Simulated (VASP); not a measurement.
# WSe2 in VASP: single point with PBE+D3(BJ)

Aim: the single point of WSe2 with PBE+D3(BJ).

Everything below comes from runs of VASP 6.6.1. Logs are shortened: lines on timing, memory, paths and dates and some standing lists are left out, and cuts for length are marked.

## Step 1: The cell of the first run

The cell holds a slab with vacuum, 6 atoms: a = 3.285 Å, b = 3.285 Å, c = 24.239 Å, α = 90.00°, β = 90.00°, γ = 120.00°.

## Step 2: Single point, PBE+D3(BJ) (layers slid over each other)

Input file INCAR:

```
SYSTEM = WSe2
PREC = Accurate ; ENCUT = 520
EDIFF = 1E-6 ; ISMEAR = 0
SIGMA = 0.05 ; LREAL = .False.
LASPH = .True. ; NELM = 60
ALGO = Normal ; ISIF = 2
LWAVE = .False. ; LCHARG = .False.
LDIPOL = .True. ; IDIPOL = 3
DIPOL = 0.5 0.5 0.390 ; GGA = PE
IVDW = 12 ; NBANDS = 35
```

Input file KPOINTS:

```
Automatic mesh
0
Gamma
  9 9 1
  0 0 0
```

Input file POSCAR:

```
WSe2
1.0
    3.2854926209      0.0000000000      0.0000000000
   -1.6427463104      2.8453200736      0.0000000000
    0.0000000000      0.0000000000     24.2386466044
Se W
4 2
Direct
    0.3333333333      0.6666666667      0.1856539300
    0.3333333333      0.6666666667      0.3246601772
    0.3333333333      1.1666666667      0.4550304925
    0.3333333333      1.1666666667      0.5940367397
    0.6666666667      0.3333333333      0.2551570536
    0.6666666667      0.8333333333      0.5245336161
```

Potentials or basis: VASP PAW PBE potentials, release 64 (Se, W_sv).

On the command line:

```
cat potpaw_PBE.64/Se/POTCAR potpaw_PBE.64/W_sv/POTCAR > POTCAR
mpirun -np 1 vasp_std > vasp.out
```

OUTCAR:

```text
SYSTEM = WSe2
   PREC = Accurate
   ENCUT = 520
   EDIFF = 1E-6
   ISMEAR = 0
   LREAL = .False.
   LASPH = .True.
   NELM = 60
   ISIF = 2
   GGA = PE
   IVDW = 12
 IVDW          = 12

 ion  position               nearest neighbor table
   1  0.333  0.667  0.186-   5 2.54   5 2.54   5 2.54
   2  0.333  0.667  0.325-   5 2.54   5 2.54   5 2.54
   3  0.333  0.167  0.455-   6 2.54   6 2.54   6 2.54
   4  0.333  0.167  0.594-   6 2.54   6 2.54   6 2.54
   5  0.667  0.333  0.255-   1 2.54   2 2.54   1 2.54   2 2.54   1 2.54   2 2.54
   6  0.667  0.833  0.525-   3 2.54   4 2.54   3 2.54   4 2.54   3 2.54   4 2.54

  LATTYP: Found a hexagonal cell.
 ALAT       =     3.2854926209
 C/A-ratio  =     7.3774771096

  Lattice vectors:

 A1 = (   3.2854926209,   0.0000000000,   0.0000000000)
 A2 = (  -1.6427463104,   2.8453200736,   0.0000000000)
 A3 = (   0.0000000000,   0.0000000000,  24.2386466044)

Analysis of symmetry for initial positions (statically):
=====================================================================
 Subroutine PRICEL returns:
 Original cell was already a primitive cell.

 Routine SETGRP: Setting up the symmetry group for a
 hexagonal supercell.

 Subroutine GETGRP returns: Found  4 space group operations
 (whereof  2 operations were pure point group operations)
 out of a pool of 24 trial point group operations.

The static configuration has the point symmetry C_1h.
 The point group associated with its full space group is C_2v.

Analysis of symmetry for dynamics (positions and initial velocities):
=====================================================================
 Subroutine PRICEL returns:
 Original cell was already a primitive cell.

 Routine SETGRP: Setting up the symmetry group for a
 hexagonal supercell.

 Subroutine GETGRP returns: Found  4 space group operations
 (whereof  2 operations were pure point group operations)
 out of a pool of 24 trial point group operations.

The dynamic configuration has the point symmetry C_1h.
 The point group associated with its full space group is C_2v.

 Subroutine INISYM returns: Found  4 space group operations
 (whereof  2 operations are pure point group operations),
 and found     1 'primitive' translations

----------------------------------------------------------------------------------------

                                     Primitive cell

  volume of cell :     226.5896

  direct lattice vectors                    reciprocal lattice vectors
[... 105 lines left out ...]
   NELECT =      52.0000    total number of electrons
   NUPDOWN=      -1.0000    fix difference up-down
   EMIN   =  10.00;   EMAX   =-10.00  energy-range for DOS
   EFERMI =   0.00;   METHOD = LEGACY
   ISMEAR =     0;   SIGMA  =   0.05  broadening in eV -4-tet -1-fermi 0-gaus
   EFERMI_NEDOS =   21; number of points for ismear=-14 and -15
   IALGO  =     38    algorithm
   IMIX   =      4    mixing-type and parameters
     AMIX     =   0.40;   BMIX     =  1.00
     AMIX_MAG =   1.60;   BMIX_MAG =  1.00
  volume/ion in A,a.u.               =      37.76       254.85
  Fermi-wavevector in a.u.,A,eV,Ry     =   1.002296  1.894065 13.668373  1.004597
  Thomas-Fermi vector in A             =   2.134774
   LORBIT       =      0    0 simple, 1 ext, 2 COOP (PROOUT), +10 PAW based schemes
   GGA     = PE    functional components
   LHFCALC =     F    Hartree Fock is set to
   AEXX    =    0.0000 exact exchange contribution
   IVDW    =    12    specifies the selected vdW correction
   LEPSILON=     F    determine dielectric tensor
   LRPA    =     F    only Hartree local field effects (RPA)
 non-spin polarized calculation
 Gauss-broadening in eV      SIGMA  =   0.05
  energy-cutoff  :      520.00
  volume of cell :      226.59
 maximum number of plane-waves:      6144
   NGX = 13   NGY = 13   NGZ = 91

 dipolmoment           0.000000      0.000000      0.000070 electrons x Angstroem

 number of electron      51.9999988 magnetization

 dipolmoment           0.000000      0.000000     -0.000000 electrons x Angstroem

 Free energy of the ion-electron system (eV)
  ---------------------------------------------------
  ext. energy  EPLUGINS =         0.00000000
  ---------------------------------------------------
  free energy    TOTEN  =       -43.15820947 eV

  energy without entropy =      -43.15820947  energy(sigma->0) =      -43.15820947

 E-fermi :   1.1648     XC(G=0):  -6.2134

 val. band max:        0.9446139396   @ k =   0.0000   0.0000   0.0000
 cond. band min:       2.3921953192   @ k =   0.2222   0.1111   0.0000
 fundamental gap:      1.4475813797
 Fermi energy:         1.1648077320

 k-point     1 :       0.0000    0.0000    0.0000
  band No.  band energies     occupation
      1     -73.1783      2.00000
      2     -73.1783      2.00000
      3     -37.4255      2.00000
      4     -37.4255      2.00000
      5     -37.2901      2.00000
      6     -37.2901      2.00000
[... 901 lines left out ...]
     34       5.5370      0.00000
     35       6.4024      0.00000

 [... further k-points ...]

------------------------ aborting loop because EDIFF is reached ----------------------------------------

 vacuum level on the upper side and lower side of the slab       (xc-potential included)        -0.144        -0.144

 Edisp (eV)   -2.39178

 E8    (eV) :    -1.0995

  FORCE on cell =-STRESS in cart. coord.  units (eV):
  Direction    XX          YY          ZZ          XY          YZ          ZX
  --------------------------------------------------------------------------------------
  -------------------------------------------------------------------------------------
  Total      -0.02272     0.13619     0.09186    -0.13762     0.00000     0.00000
  in kB      -0.16065     0.96297     0.64953    -0.97309     0.00000     0.00000
  external pressure =        0.48 kB  Pullay stress =        0.00 kB

 VOLUME and BASIS-vectors are now :
 -----------------------------------------------------------------------------
  energy-cutoff  :      520.00
  volume of cell :      226.59
      direct lattice vectors                 reciprocal lattice vectors
     3.285492621  0.000000000  0.000000000     0.304368360  0.175727154  0.000000000
    -1.642746310  2.845320074  0.000000000     0.000000000  0.351454309  0.000000000
     0.000000000  0.000000000 24.238646604     0.000000000  0.000000000  0.041256429

 POSITION                                       TOTAL-FORCE (eV/Angst)
 -----------------------------------------------------------------------------------
     -0.00000      1.89688      4.50000         0.004288      0.002476     -0.036609
     -0.00000      1.89688      7.86932        -0.003271     -0.001889      0.013548
      0.82137      0.47422     11.02932        -0.003271     -0.001889     -0.013548
      0.82137      0.47422     14.39865         0.004288      0.002476      0.036609
      1.64275      0.94844      6.18466        -0.001016     -0.000587      0.027611
      0.82137      2.37110     12.71398        -0.001016     -0.000587     -0.027611
 -----------------------------------------------------------------------------------
    total drift:                                0.000225      0.000130      0.000100

  FREE ENERGIE OF THE ION-ELECTRON SYSTEM (eV)
  ---------------------------------------------------
  free  energy   TOTEN  =       -45.5499854956 eV

  energy  without entropy=      -45.5499854956  energy(sigma->0) =      -45.54998550

 vacuum level on the upper side and lower side of the slab         5.820         5.820
```

It took 1.9 min on 1 thread of Intel Xeon 6975P-C (Granite Rapids), shared host; peak memory 0.41 GiB.

What came out:

| Property | Result |
| --- | --- |
| Free energy | -45.5500 eV |
| Largest force | 0.037 eV/Å |
| Band gap on the k mesh | 1.45 eV (least direct gap 1.65 eV) |
| Dispersion energy per atom | -0.399 eV |

Forces on the atoms (eV/Å):
```
Se   0.004  0.002 -0.037
Se  -0.003 -0.002  0.014
Se  -0.003 -0.002 -0.014
Se   0.004  0.002  0.037
W   -0.001 -0.001  0.028
W   -0.001 -0.001 -0.028
```

Caveat: the cell differs from its parent crystal (layers slid over each other); spin-orbit coupling is left out, which moves the levels of the heavy elements.
